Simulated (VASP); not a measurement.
# CuH2 (Pnnm) in VASP: single point with PBE

Aim: the single point of CuH2 with PBE.

Everything below comes from runs of VASP 6.6.1. Logs are shortened: lines on timing, memory, paths and dates and some standing lists are left out, and cuts for length are marked.

### Step 1. The cell of the first run

The structure is orthorhombic, space group Pnnm (No. 58). The conventional cell has a = 4.863 Å, b = 5.228 Å, c = 2.385 Å, α = 90.00°, β = 90.00°, γ = 90.00°. Within 2.2 Å of Cu (site symmetry 2/m) lie 4 H at 1.63 Å. Within 2.5 Å of H (site symmetry m) lie 3 Cu at 1.63 to 2.47 Å and 3 H at 2.21 to 2.39 Å.

### Step 2. Single point, PBE (atoms taken out)

The input, INCAR:

```
PREC = Accurate
ENCUT = 1230
EDIFF = 1E-6
ISMEAR = 0
SIGMA = 0.1
LREAL = False
LASPH = True
NELM = 120
ALGO = Normal
ISIF = 2
LWAVE = False
LCHARG = True
GGA = PE
LELF = True
LVHAR = True
NBANDS = 30
GGA_COMPAT = False
```

The input, KPOINTS:

```
Automatic mesh
0
Gamma
  4 4 6
```

The input, POSCAR:

```
CuH2
1.0
    4.8628382808      0.0000000000      0.0000000000
    0.0000000000      5.2282333722      0.0000000000
    0.0000000000      0.0000000000      2.3854580776
Cu H
2 4
Direct
    0.0000000000      0.0000000000      0.0000000000
    0.5000000000      0.5000000000      0.5000000000
    0.6712144174      0.6396384549      0.0000000000
    0.8287855826      0.1396384549      0.5000000000
    0.1712144174      0.8603615451      0.5000000000
    0.3287855826      0.3603615451      0.0000000000
```

Potentials or basis: VASP PAW PBE potentials, release 64 (Cu_sv_GW, H_h).

Run with:

```console
> cat potpaw_PBE.64/Cu_sv_GW/POTCAR potpaw_PBE.64/H_h/POTCAR > POTCAR
> mpirun -np 1 vasp_std > vasp.out
```

OUTCAR:

```text
PREC = Accurate
   ENCUT = 1230
   EDIFF = 1E-6
   ISMEAR = 0
   LREAL = False
   LASPH = True
   NELM = 120
   ISIF = 2
   GGA = PE

 ion  position               nearest neighbor table
   1  0.000  0.000  0.000-   4 1.63   5 1.63   4 1.63   5 1.63
   2  0.500  0.500  0.500-   3 1.63   6 1.63   3 1.63   6 1.63
   3  0.671  0.640  0.000-   2 1.63   2 1.63
   4  0.829  0.140  0.500-   1 1.63   1 1.63
   5  0.171  0.860  0.500-   1 1.63   1 1.63
   6  0.329  0.360  0.000-   2 1.63   2 1.63

  LATTYP: Found a simple orthorhombic cell.
 ALAT       =     2.3854580776
 B/A-ratio  =     2.0385343706
 C/A-ratio  =     2.1917104397

  Lattice vectors:

 A1 = (   0.0000000000,   0.0000000000,   2.3854580776)
 A2 = (   4.8628382808,   0.0000000000,   0.0000000000)
 A3 = (   0.0000000000,   5.2282333722,   0.0000000000)

Analysis of symmetry for initial positions (statically):
=====================================================================
 Subroutine PRICEL returns:
 Original cell was already a primitive cell.

 Routine SETGRP: Setting up the symmetry group for a
 simple orthorhombic supercell.

 Subroutine GETGRP returns: Found  8 space group operations
 (whereof  4 operations were pure point group operations)
 out of a pool of  8 trial point group operations.

The static configuration has the point symmetry C_2h.
 The point group associated with its full space group is D_2h.

Analysis of symmetry for dynamics (positions and initial velocities):
=====================================================================
 Subroutine PRICEL returns:
 Original cell was already a primitive cell.

 Routine SETGRP: Setting up the symmetry group for a
 simple orthorhombic supercell.

 Subroutine GETGRP returns: Found  8 space group operations
 (whereof  4 operations were pure point group operations)
 out of a pool of  8 trial point group operations.

The dynamic configuration has the point symmetry C_2h.
 The point group associated with its full space group is D_2h.

 Subroutine INISYM returns: Found  8 space group operations
 (whereof  4 operations are pure point group operations),
 and found     1 'primitive' translations

----------------------------------------------------------------------------------------

                                     Primitive cell

  volume of cell :      60.6480

  direct lattice vectors                    reciprocal lattice vectors
     4.862838281  0.000000000  0.000000000     0.205641221  0.000000000  0.000000000
     0.000000000  5.228233372  0.000000000     0.000000000  0.191269197  0.000000000
     0.000000000  0.000000000  2.385458078     0.000000000  0.000000000  0.419206696

  length of vectors
     4.862838281  5.228233372  2.385458078     0.205641221  0.191269197  0.419206696

  position of ions in fractional coordinates (direct lattice)
     0.000000000  0.000000000  0.000000000
     0.500000000  0.500000000  0.500000000
     0.671214417  0.639638455  0.000000000
     0.828785583  0.139638455  0.500000000
     0.171214417  0.860361545  0.500000000
     0.328785583  0.360361545  0.000000000

  ion indices of the primitive-cell ions
   primitive index   ion index
                 1           1
                 2           2
                 3           3
                 4           4
                 5           5
                 6           6

----------------------------------------------------------------------------------------

 KPOINTS: Automatic mesh

Automatic generation of k-mesh.
 Grid dimensions read from file:
 generate k-points for:    4    4    6

 Generating k-lattice:

  Cartesian coordinates                     Fractional coordinates (reciprocal lattice)
     0.051410305  0.000000000  0.000000000     0.250000000  0.000000000  0.000000000
     0.000000000  0.047817299  0.000000000     0.000000000  0.250000000  0.000000000
     0.000000000  0.000000000  0.069867783     0.000000000  0.000000000  0.166666667

  Length of vectors
     0.051410305  0.047817299  0.069867783

  Shift w.r.t. Gamma in fractional coordinates (k-lattice)
     0.000000000  0.000000000  0.000000000

 Subroutine IBZKPT returns following result:
 ===========================================

 Found     36 irreducible k-points:

 Following reciprocal coordinates:
            Coordinates               Weight
  0.000000  0.000000  0.000000      1.000000
  0.250000  0.000000  0.000000      2.000000
  0.500000  0.000000  0.000000      1.000000
  0.000000  0.250000  0.000000      2.000000
  0.250000  0.250000  0.000000      4.000000
  0.500000  0.250000  0.000000      2.000000
[... 16 lines left out ...]
  0.250000  0.250000  0.333333      8.000000
  0.500000  0.250000  0.333333      4.000000
 [... further k-points ...]
   k-points           NKPTS =     36   k-points in BZ     NKDIM =     36   number of bands    NBANDS=     30
   number of dos      NEDOS =    301   number of ions     NIONS =      6
   total plane-waves  NPLWV =  94080
   dimension x,y,z NGX =    56 NGY =   60 NGZ =   28
   dimension x,y,z NGXF=   112 NGYF=  120 NGZF=   56
   ions per type =               2   4
   NGX,Y,Z   is equivalent  to a cutoff of  19.14, 19.08, 19.51 a.u.
   NGXF,Y,Z  is equivalent  to a cutoff of  38.29, 38.16, 39.03 a.u.
 SYSTEM =  unknown system
   PREC   = accura    normal or accurate (medium, high low for compatibility)
   ISTART =      0    job   : 0-new  1-cont  2-samecut
   ICHARG =      2    charge: 1-file 2-atom 10-const
   ISPIN  =      1    spin polarized calculation?
   LNONCOLLINEAR =      F non collinear calculations
   LSORBIT =      F    spin-orbit coupling
   LASPH  =      T    aspherical Exc in radial PAW
   ENCUT  = 1230.0 eV  90.40 Ry    9.51 a.u.  13.91 14.95  6.82*2*pi/ulx,y,z
   NELM   =    120;   NELMIN=  2; NELMDL= -5     # of ELM steps
   EDIFF  = 0.1E-05   stopping-criterion for ELM
   LREAL  =      F    real-space projection
   EDIFFG = 0.1E-04   stopping-criterion for IOM
   NSW    =      0    number of steps for IOM
   IBRION =     -1    ionic relax: 0-MD 1-quasi-New 2-CG
   NFREE  =      0    steps in history (QN), initial steepest desc. (CG)
   ISIF   =      2    stress and relaxation
   ISYM   =      2    0-nonsym 1-usesym 2-fastsym
   POTIM  = 0.5000    time-step for ionic-motion
   TEBEG  =    0.0;   TEEND  =   0.0 temperature during run
   PSTRESS=    0.0 pullay stress
   NELECT =      42.0000    total number of electrons
   NUPDOWN=      -1.0000    fix difference up-down
   EMIN   =  10.00;   EMAX   =-10.00  energy-range for DOS
   EFERMI =   0.00;   METHOD = LEGACY
   ISMEAR =     0;   SIGMA  =   0.10  broadening in eV -4-tet -1-fermi 0-gaus
   EFERMI_NEDOS =   21; number of points for ismear=-14 and -15
   IALGO  =     38    algorithm
   IMIX   =      4    mixing-type and parameters
     AMIX     =   0.40;   BMIX     =  1.00
     AMIX_MAG =   1.60;   BMIX_MAG =  1.00
  volume/ion in A,a.u.               =      10.11        68.21
  Fermi-wavevector in a.u.,A,eV,Ry     =   1.448391  2.737062 28.542787  2.097836
  Thomas-Fermi vector in A             =   2.566237
   LORBIT       =      0    0 simple, 1 ext, 2 COOP (PROOUT), +10 PAW based schemes
   GGA     = PE    functional components
   LHFCALC =     F    Hartree Fock is set to
   AEXX    =    0.0000 exact exchange contribution
   IVDW    =     0    specifies the selected vdW correction
   LEPSILON=     F    determine dielectric tensor
   LRPA    =     F    only Hartree local field effects (RPA)
 non-spin polarized calculation
 Gauss-broadening in eV      SIGMA  =   0.10
  energy-cutoff  :     1230.00
  volume of cell :       60.65
 maximum number of plane-waves:      5963
 NGX is ok and might be reduce to    56

 number of electron      42.0000004 magnetization

 Free energy of the ion-electron system (eV)
  ---------------------------------------------------
  ext. energy  EPLUGINS =         0.00000000
  ---------------------------------------------------
  free energy    TOTEN  =       -19.57684180 eV

  energy without entropy =      -19.57684180  energy(sigma->0) =      -19.57684180

 E-fermi :   1.2425     XC(G=0):  -9.1407

 val. band max:        0.6507662923   @ k =   0.0000   0.5000   0.1667
 cond. band min:       1.8142657494   @ k =   0.5000   0.5000   0.3333
 fundamental gap:      1.1634994571
 Fermi energy:         1.2424752529

 k-point     1 :       0.0000    0.0000    0.0000
  band No.  band energies     occupation
      1    -111.6197      2.00000
      2    -111.6197      2.00000
      3     -69.1208      2.00000
      4     -69.1207      2.00000
      5     -69.1096      2.00000
      6     -69.1096      2.00000
[... 22 lines left out ...]
     29      16.2987      0.00000
     30      18.7783      0.00000

 k-point     2 :       0.2500    0.0000    0.0000
  band No.  band energies     occupation
      1    -111.6197      2.00000
      2    -111.6197      2.00000
      3     -69.1208      2.00000
      4     -69.1207      2.00000
      5     -69.1096      2.00000
      6     -69.1095      2.00000
[... 22 lines left out ...]
     29      16.6466      0.00000
     30      16.8342      0.00000

 k-point     3 :       0.5000    0.0000    0.0000
  band No.  band energies     occupation
      1    -111.6197      2.00000
      2    -111.6197      2.00000
      3     -69.1208      2.00000
      4     -69.1208      2.00000
      5     -69.1095      2.00000
      6     -69.1095      2.00000
[... 22 lines left out ...]
     29      15.9747      0.00000
     30      15.9747      0.00000

 k-point     4 :       0.0000    0.2500    0.0000
  band No.  band energies     occupation
      1    -111.6197      2.00000
      2    -111.6197      2.00000
      3     -69.1208      2.00000
      4     -69.1207      2.00000
      5     -69.1096      2.00000
      6     -69.1096      2.00000
[... 616 lines left out ...]
     29      11.5757      0.00000
     30      12.9917      0.00000

 k-point    23 :       0.2500    0.2500    0.3333
  band No.  band energies     occupation
      1    -111.6102      2.00000
      2    -111.6102      2.00000
      3     -69.2162      2.00000
      4     -69.2161      2.00000
      5     -69.0995      2.00000
      6     -69.0994      2.00000
[... 22 lines left out ...]
     29      11.8589      0.00000
     30      12.2768      0.00000

 k-point    24 :       0.5000    0.2500    0.3333
  band No.  band energies     occupation
      1    -111.6102      2.00000
      2    -111.6102      2.00000
      3     -69.2162      2.00000
      4     -69.2162      2.00000
      5     -69.0995      2.00000
      6     -69.0995      2.00000
[... 22 lines left out ...]
     29      13.9706      0.00000
     30      13.9706      0.00000

 [... further k-points ...]

------------------------ aborting loop because EDIFF is reached ----------------------------------------

  FORCE on cell =-STRESS in cart. coord.  units (eV):
  Direction    XX          YY          ZZ          XY          YZ          ZX
  --------------------------------------------------------------------------------------
  -------------------------------------------------------------------------------------
  Total       -0.1008112     -0.2123602     -0.1642797      0.0000000      0.0000000      0.0000000
  in kB       -2.6631932     -5.6100551     -4.3398812      0.0000000      0.0000000      0.0000000
  external PRESSURE =      -4.2043765 kB  Pullay stress =       0.0000000 kB

 VOLUME and BASIS-vectors are now :
 -----------------------------------------------------------------------------
  energy-cutoff  :     1230.00
  volume of cell :       60.65
      direct lattice vectors                 reciprocal lattice vectors
     4.862838281  0.000000000  0.000000000     0.205641221  0.000000000  0.000000000
     0.000000000  5.228233372  0.000000000     0.000000000  0.191269197  0.000000000
     0.000000000  0.000000000  2.385458078     0.000000000  0.000000000  0.419206696

 POSITION                                       TOTAL-FORCE (eV/Angst)
 -----------------------------------------------------------------------------------
      0.00000      0.00000      0.00000         0.000000     -0.000000     -0.000000
      2.43142      2.61412      1.19273         0.000000     -0.000000     -0.000000
      3.26401      3.34418      0.00000        -0.004209     -0.003112     -0.000000
      4.03025      0.73006      1.19273         0.004209     -0.003112      0.000000
      0.83259      4.49817      1.19273        -0.004209      0.003112     -0.000000
      1.59883      1.88405      0.00000         0.004209      0.003112      0.000000
 -----------------------------------------------------------------------------------
    total drift:                                0.000000      0.000000      0.000000

  FREE ENERGIE OF THE ION-ELECTRON SYSTEM (eV)
  ---------------------------------------------------
  free  energy   TOTEN  =       -19.5768418022 eV

  energy  without entropy=      -19.5768418022  energy(sigma->0) =      -19.57684180
```

Wall time 4.3 min (1 thread of Intel Xeon Platinum 8488C (Sapphire Rapids), shared host); peak memory 0.45 GiB.

What came out:

| Property | Result |
| --- | --- |
| Free energy | -19.5768 eV |
| Pressure | -0.4 GPa |
| Largest force | 0.005 eV/Å |
| Band gap on the k mesh | zero (bands 21 and 22 overlap by 5.33 eV) |

Forces on the atoms (eV/Å):
```
Cu   0.000  0.000  0.000
Cu   0.000  0.000  0.000
H   -0.004 -0.003  0.000
H    0.004 -0.003  0.000
H   -0.004  0.003  0.000
H    0.004  0.003  0.000
```

Caveat: the k points lie up to 0.44 Å⁻¹ apart, too coarse for converged energies and pressures of a metal; the cell differs from its parent crystal (atoms taken out).

The gap in the log of VASP goes by the Fermi energy; the results here count the filled bands.